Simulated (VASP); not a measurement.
# LaSc3S (Pm-3m) in VASP: single point with PBE

Aim: the single point of LaSc3S with PBE.

Everything below comes from runs of VASP 6.6.1. Logs are shortened: lines on timing, memory, paths and dates and some standing lists are left out, and cuts for length are marked.

### Step 1. The cell of the first run

It takes space group Pm-3m (No. 221, cubic). The conventional cell has a = 4.639 Å, b = 4.639 Å, c = 4.639 Å, α = 90.00°, β = 90.00°, γ = 90.00°. Within 3.1 Å of La (site symmetry m-3m) lie 6 Sc at 2.32 Å. Within 3.1 Å of Sc (site symmetry 4/mmm) lie 2 La at 2.32 Å. Within 4.3 Å of S (site symmetry m-3m) lie 12 Sc at 3.28 Å and 8 La at 4.02 Å.

The cell was generated, and may not be a known phase.

### Step 2. Single point, PBE

INCAR

```
PREC = Accurate ; ENCUT = 520
EDIFF = 1E-7 ; ISMEAR = 0
SIGMA = 0.1 ; LREAL = F
LASPH = T ; NELM = 80
ALGO = Normal ; ISIF = 2
LWAVE = F ; LCHARG = T
GGA = PE ; LELF = T
LVHAR = T ; NBANDS = 33
```

KPOINTS

```
regular mesh
0
Gamma
  4 4 4
```

POSCAR

```
LaSc3S
1.0
    4.6393796000      0.0000000000      0.0000000000
    0.0000000000      4.6393796000      0.0000000000
    0.0000000000      0.0000000000      4.6393796000
La Sc S
1 3 1
Direct
    0.5000000000      0.5000000000      0.5000000000
    0.0000000000      0.5000000000      0.5000000000
    0.5000000000      0.5000000000      0.0000000000
    0.5000000000      0.0000000000      0.5000000000
    0.0000000000      0.0000000000      0.0000000000
```

Potentials or basis: VASP PAW PBE potentials, release 64 (La, Sc_sv, S).

Launch:

```console
> cat potpaw_PBE.64/La/POTCAR potpaw_PBE.64/Sc_sv/POTCAR potpaw_PBE.64/S/POTCAR > POTCAR
> mpirun -np 1 vasp_std > vasp.out
```

OUTCAR:

```text
PREC = Accurate
   ENCUT = 520
   EDIFF = 1E-7
   ISMEAR = 0
   LREAL = F
   LASPH = T
   NELM = 80
   ISIF = 2
   GGA = PE

 ion  position               nearest neighbor table
   1  0.500  0.500  0.500-   2 2.32   3 2.32   4 2.32   3 2.32   4 2.32   2 2.32
   2  0.000  0.500  0.500-   1 2.32   1 2.32   4 3.28   3 3.28   4 3.28   3 3.28   3 3.28   4 3.28
                             3 3.28   4 3.28
   3  0.500  0.500  0.000-   1 2.32   1 2.32   4 3.28   2 3.28   2 3.28   4 3.28   4 3.28   4 3.28
                             2 3.28   2 3.28
   4  0.500  0.000  0.500-   1 2.32   1 2.32   3 3.28   3 3.28   2 3.28   2 3.28   3 3.28   3 3.28
                             2 3.28   2 3.28
   5  0.000  0.000  0.000-

  LATTYP: Found a simple cubic cell.
 ALAT       =     4.6393796000

  Lattice vectors:

 A1 = (   4.6393796000,   0.0000000000,   0.0000000000)
 A2 = (   0.0000000000,   4.6393796000,   0.0000000000)
 A3 = (   0.0000000000,   0.0000000000,   4.6393796000)

Analysis of symmetry for initial positions (statically):
=====================================================================
 Subroutine PRICEL returns:
 Original cell was already a primitive cell.

 Routine SETGRP: Setting up the symmetry group for a
 simple cubic supercell.

 Subroutine GETGRP returns: Found 48 space group operations
 (whereof 48 operations were pure point group operations)
 out of a pool of 48 trial point group operations.

The static configuration has the point symmetry O_h .

Analysis of symmetry for dynamics (positions and initial velocities):
=====================================================================
 Subroutine PRICEL returns:
 Original cell was already a primitive cell.

 Routine SETGRP: Setting up the symmetry group for a
 simple cubic supercell.

 Subroutine GETGRP returns: Found 48 space group operations
 (whereof 48 operations were pure point group operations)
 out of a pool of 48 trial point group operations.

The dynamic configuration has the point symmetry O_h .

 Subroutine INISYM returns: Found 48 space group operations
 (whereof 48 operations are pure point group operations),
 and found     1 'primitive' translations

----------------------------------------------------------------------------------------

                                     Primitive cell

  volume of cell :      99.8573

  direct lattice vectors                    reciprocal lattice vectors
     4.639379600  0.000000000  0.000000000     0.215546061  0.000000000  0.000000000
     0.000000000  4.639379600  0.000000000     0.000000000  0.215546061  0.000000000
     0.000000000  0.000000000  4.639379600     0.000000000  0.000000000  0.215546061

  length of vectors
     4.639379600  4.639379600  4.639379600     0.215546061  0.215546061  0.215546061

  position of ions in fractional coordinates (direct lattice)
     0.500000000  0.500000000  0.500000000
     0.000000000  0.500000000  0.500000000
     0.500000000  0.500000000  0.000000000
     0.500000000  0.000000000  0.500000000
     0.000000000  0.000000000  0.000000000

  ion indices of the primitive-cell ions
   primitive index   ion index
                 1           1
                 2           2
                 3           3
                 4           4
                 5           5

----------------------------------------------------------------------------------------

 KPOINTS: regular mesh

Automatic generation of k-mesh.
 Grid dimensions read from file:
 generate k-points for:    4    4    4

 Generating k-lattice:

  Cartesian coordinates                     Fractional coordinates (reciprocal lattice)
     0.053886515  0.000000000  0.000000000     0.250000000  0.000000000  0.000000000
     0.000000000  0.053886515  0.000000000     0.000000000  0.250000000  0.000000000
     0.000000000  0.000000000  0.053886515     0.000000000  0.000000000  0.250000000

  Length of vectors
     0.053886515  0.053886515  0.053886515

  Shift w.r.t. Gamma in fractional coordinates (k-lattice)
     0.000000000  0.000000000  0.000000000

 Subroutine IBZKPT returns following result:
 ===========================================

 Found     10 irreducible k-points:

 Following reciprocal coordinates:
            Coordinates               Weight
  0.000000  0.000000  0.000000      1.000000
  0.250000  0.000000  0.000000      6.000000
  0.500000  0.000000  0.000000      3.000000
  0.250000  0.250000  0.000000     12.000000
  0.500000  0.250000  0.000000     12.000000
  0.500000  0.500000  0.000000      3.000000
  0.250000  0.250000  0.250000      8.000000
  0.500000  0.250000  0.250000     12.000000
  0.500000  0.500000  0.250000      6.000000
  0.500000  0.500000  0.500000      1.000000
   k-points           NKPTS =     10   k-points in BZ     NKDIM =     10   number of bands    NBANDS=     33
   number of dos      NEDOS =    301   number of ions     NIONS =      5
   total plane-waves  NPLWV =  46656
   dimension x,y,z NGX =    36 NGY =   36 NGZ =   36
   dimension x,y,z NGXF=    72 NGYF=   72 NGZF=   72
   ions per type =               1   3   1
   NGX,Y,Z   is equivalent  to a cutoff of  12.90, 12.90, 12.90 a.u.
   NGXF,Y,Z  is equivalent  to a cutoff of  25.80, 25.80, 25.80 a.u.
 SYSTEM =  unknown system
   PREC   = accura    normal or accurate (medium, high low for compatibility)
   ISTART =      0    job   : 0-new  1-cont  2-samecut
   ICHARG =      2    charge: 1-file 2-atom 10-const
   ISPIN  =      1    spin polarized calculation?
   LNONCOLLINEAR =      F non collinear calculations
   LSORBIT =      F    spin-orbit coupling
   LASPH  =      T    aspherical Exc in radial PAW
   ENCUT  =  520.0 eV  38.22 Ry    6.18 a.u.   8.63  8.63  8.63*2*pi/ulx,y,z
   NELM   =     80;   NELMIN=  2; NELMDL= -5     # of ELM steps
   EDIFF  = 0.1E-06   stopping-criterion for ELM
   LREAL  =      F    real-space projection
   EDIFFG = 0.1E-05   stopping-criterion for IOM
   NSW    =      0    number of steps for IOM
   IBRION =     -1    ionic relax: 0-MD 1-quasi-New 2-CG
   NFREE  =      0    steps in history (QN), initial steepest desc. (CG)
   ISIF   =      2    stress and relaxation
   ISYM   =      2    0-nonsym 1-usesym 2-fastsym
   POTIM  = 0.5000    time-step for ionic-motion
   TEBEG  =    0.0;   TEEND  =   0.0 temperature during run
   PSTRESS=    0.0 pullay stress
   NELECT =      50.0000    total number of electrons
   NUPDOWN=      -1.0000    fix difference up-down
   EMIN   =  10.00;   EMAX   =-10.00  energy-range for DOS
   EFERMI =   0.00;   METHOD = LEGACY
   ISMEAR =     0;   SIGMA  =   0.10  broadening in eV -4-tet -1-fermi 0-gaus
   EFERMI_NEDOS =   21; number of points for ismear=-14 and -15
   IALGO  =     38    algorithm
   IMIX   =      4    mixing-type and parameters
     AMIX     =   0.40;   BMIX     =  1.00
     AMIX_MAG =   1.60;   BMIX_MAG =  1.00
  volume/ion in A,a.u.               =      19.97       134.77
  Fermi-wavevector in a.u.,A,eV,Ry     =   1.299985  2.456615 22.993306  1.689960
  Thomas-Fermi vector in A             =   2.431213
   LORBIT       =      0    0 simple, 1 ext, 2 COOP (PROOUT), +10 PAW based schemes
   GGA     = PE    functional components
   LHFCALC =     F    Hartree Fock is set to
   AEXX    =    0.0000 exact exchange contribution
   IVDW    =     0    specifies the selected vdW correction
   LEPSILON=     F    determine dielectric tensor
   LRPA    =     F    only Hartree local field effects (RPA)
 non-spin polarized calculation
 Gauss-broadening in eV      SIGMA  =   0.10
  energy-cutoff  :      520.00
  volume of cell :       99.86
 maximum number of plane-waves:      2730
 NGX is ok and might be reduce to    36

 number of electron      49.9999980 magnetization

 Free energy of the ion-electron system (eV)
  ---------------------------------------------------
  ext. energy  EPLUGINS =         0.00000000
  ---------------------------------------------------
  free energy    TOTEN  =       -20.20866685 eV

  energy without entropy =      -20.14176284  energy(sigma->0) =      -20.17521484

 E-fermi :   7.1960     XC(G=0): -10.6324

 val. band max:        7.1791534791   @ k =   0.5000   0.5000   0.0000
 cond. band min:       7.2183300929   @ k =   0.2500   0.2500   0.2500
 fundamental gap:      0.0391766139
 Fermi energy:         7.1959933374

 k-point     1 :       0.0000    0.0000    0.0000
  band No.  band energies     occupation
      1     -41.7369      2.00000
      2     -41.6067      2.00000
      3     -41.6067      2.00000
      4     -24.6073      2.00000
      5     -21.4008      2.00000
      6     -21.4008      2.00000
[... 25 lines left out ...]
     32      10.8043      0.00000
     33      10.8141      0.00000

 k-point     2 :       0.2500    0.0000    0.0000
  band No.  band energies     occupation
      1     -41.7200      2.00000
      2     -41.6220      2.00000
      3     -41.6066      2.00000
      4     -24.9716      2.00000
      5     -21.3858      2.00000
      6     -21.3858      2.00000
[... 25 lines left out ...]
     32       9.7601      0.00000
     33       9.7605      0.00000

 k-point     3 :       0.5000    0.0000    0.0000
  band No.  band energies     occupation
      1     -41.6939      2.00000
      2     -41.6465      2.00000
      3     -41.6065      2.00000
      4     -25.2541      2.00000
      5     -21.3703      2.00000
      6     -21.3703      2.00000
[... 25 lines left out ...]
     32       9.8263      0.00000
     33       9.8716      0.00000

 k-point     4 :       0.2500    0.2500    0.0000
  band No.  band energies     occupation
      1     -41.7048      2.00000
      2     -41.6265      2.00000
      3     -41.6154      2.00000
      4     -25.2765      2.00000
      5     -21.3708      2.00000
      6     -21.1066      2.00000
[... 169 lines left out ...]
     32       9.3123      0.00000
     33       9.6486      0.00000

 k-point     9 :       0.5000    0.5000    0.2500
  band No.  band energies     occupation
      1     -41.6482      2.00000
      2     -41.6462      2.00000
      3     -41.6462      2.00000
      4     -25.9773      2.00000
      5     -21.0210      2.00000
      6     -20.7823      2.00000
[... 25 lines left out ...]
     32       9.8428      0.00000
     33       9.9491      0.00000

 k-point    10 :       0.5000    0.5000    0.5000
  band No.  band energies     occupation
      1     -41.6461      2.00000
      2     -41.6461      2.00000
      3     -41.6461      2.00000
      4     -26.1730      2.00000
      5     -20.7821      2.00000
      6     -20.7821      2.00000
[... 25 lines left out ...]
     32      10.1794      0.00000
     33      10.6154      0.00000

------------------------ aborting loop because EDIFF is reached ----------------------------------------

  FORCE on cell =-STRESS in cart. coord.  units (eV):
  Direction    XX          YY          ZZ          XY          YZ          ZX
  --------------------------------------------------------------------------------------
  -------------------------------------------------------------------------------------
  Total       15.3475574     15.3475574     15.3475574      0.0000000      0.0000000      0.0000000
  in kB      246.2465324    246.2465324    246.2465324      0.0000000      0.0000000      0.0000000
  external PRESSURE =     246.2465324 kB  Pullay stress =       0.0000000 kB

 VOLUME and BASIS-vectors are now :
 -----------------------------------------------------------------------------
  energy-cutoff  :      520.00
  volume of cell :       99.86
      direct lattice vectors                 reciprocal lattice vectors
     4.639379600  0.000000000  0.000000000     0.215546061  0.000000000  0.000000000
     0.000000000  4.639379600  0.000000000     0.000000000  0.215546061  0.000000000
     0.000000000  0.000000000  4.639379600     0.000000000  0.000000000  0.215546061

 POSITION                                       TOTAL-FORCE (eV/Angst)
 -----------------------------------------------------------------------------------
      2.31969      2.31969      2.31969         0.000000      0.000000      0.000000
      0.00000      2.31969      2.31969         0.000000      0.000000      0.000000
      2.31969      2.31969      0.00000         0.000000      0.000000      0.000000
      2.31969      0.00000      2.31969         0.000000      0.000000      0.000000
      0.00000      0.00000      0.00000         0.000000      0.000000      0.000000
 -----------------------------------------------------------------------------------
    total drift:                                0.000000      0.000000      0.000000

  FREE ENERGIE OF THE ION-ELECTRON SYSTEM (eV)
  ---------------------------------------------------
  free  energy   TOTEN  =       -20.2086668455 eV

  energy  without entropy=      -20.1417628375  energy(sigma->0) =      -20.17521484
```

It took 62 s on 1 thread of AMD EPYC 7R13 (Zen 3), shared host; peak memory 0.19 GiB.

What came out:

* Free energy: -20.2087 eV
* Pressure: 24.6 GPa
* Band gap on the k mesh: zero (bands 25 and 26 overlap by 1.60 eV)

Levels at points of the mesh, in eV from the Fermi level:
```tsv
k point	band 21	band 22	band 23	band 24	band 25	band 26	band 27	band 28	band 29	band 30
(0.00, 0.00, 0.00)	-3.17	-3.17	-3.17	-1.71	-1.49	-1.49	-0.40	-0.40	2.25	2.25
(0.50, 0.00, 0.00)	-2.99	-1.09	-1.04	-1.04	-0.39	0.08	0.54	0.76	0.76	1.30
(0.50, 0.50, 0.00)	-1.86	-1.86	-0.35	-0.05	-0.05	-0.02	0.64	0.72	0.93	1.78
(0.50, 0.50, 0.50)	-0.91	-0.91	-0.91	0.04	0.04	0.04	0.41	1.68	1.68	1.68
```

Caveat: the cell stands under pressure; spin-orbit coupling is left out, which moves the levels of the heavy elements.

The gap in the log of VASP goes by the Fermi energy; the results here count the filled bands.